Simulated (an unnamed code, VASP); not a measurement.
**One calculation of Na, two programs**

Contents of INCAR:

```
ALGO = Fast
EDIFF = 1E-6
ENCUT = 520
GGA = PS
ISIF = 2
ISMEAR = 0
LASPH = T
LCHARG = F
LREAL = F
LWAVE = F
NBANDS = 10
NELM = 60
PREC = Accurate
SIGMA = 0.15
```

Contents of KPOINTS:

```
k-points
0
Gamma
  16 16 16
```

The input POSCAR:

```
Na
1.0
   -1.7704000000      1.7704000000      2.6120919067
    1.7704000000     -1.7704000000      2.6120919067
    1.7704000000      1.7704000000     -2.6120919067
Na
1
Direct
    0.0000000000      0.0000000000      0.0000000000
```

Input for the unnamed code:

```yaml
crystal:
  lattice:
    - [-1.7704, 1.7704, 2.6120919067]
    - [1.7704, -1.7704, 2.6120919067]
    - [1.7704, 1.7704, -2.6120919067]
  atoms:
    - { symbol: Na, position: [0.0, 0.0, 0.0] }
basis:
  ecutwfc: 520.0
kpoints:
  mp_grid: { grid: [16, 16, 16] }
hamiltonian:
  xc: pbesol
scf:
  occupations: { method: gaussian, width: 0.15 }
output:
  forces: true
  stress: true
  eigenvalues: true
```

Alike in both runs: task single point; functional PBEsol; k mesh 16 × 16 × 16; occupations gaussian, width 0.15 eV; no spin polarisation.

|  | VASP | unnamed code |
| --- | --- | --- |
| version | VASP 6.6.1 | unnamed code |
| potentials or method | VASP PAW PBE potentials, release 64 (Na_pv) | scalar-relativistic, plane waves, PAW |
| plane-wave cutoff (eV) | 520 | 520 |
| valence electrons in the cell | 7 | 9 |

|  | VASP | unnamed code | unnamed code less VASP |
| --- | --- | --- | --- |
| gap on the k mesh at the Fermi level (eV) | none | none | - |
| pressure (GPa) | 1.1 | 1.0 | -0.12 |
| traceless stress, the component that is largest in VASP (GPa) | -0.12 | -0.12 | +0.001 |

VASP's potentials were made for PBE, not for PBEsol. A gap of «none» marks a metal or a gap that the smearing closes. VASP's potentials hold 7 valence electrons a cell and the unnamed code's 9, so a difference there can come from the potentials and not from the codes.

Time and hardware:

- unnamed code: 6.3 s of wall time on 1 thread of an Arm Neoverse V1, started by `dft run input.yaml --threads 1 --pin off --max-ram 2048MiB --backend cpu --events-out ev --progress --plain --runs-dir out`.

Each run was timed once on a shared host, so it is rough. A time includes anything else that the run computed. The unnamed code was a development build. These times show the scale of the cost.
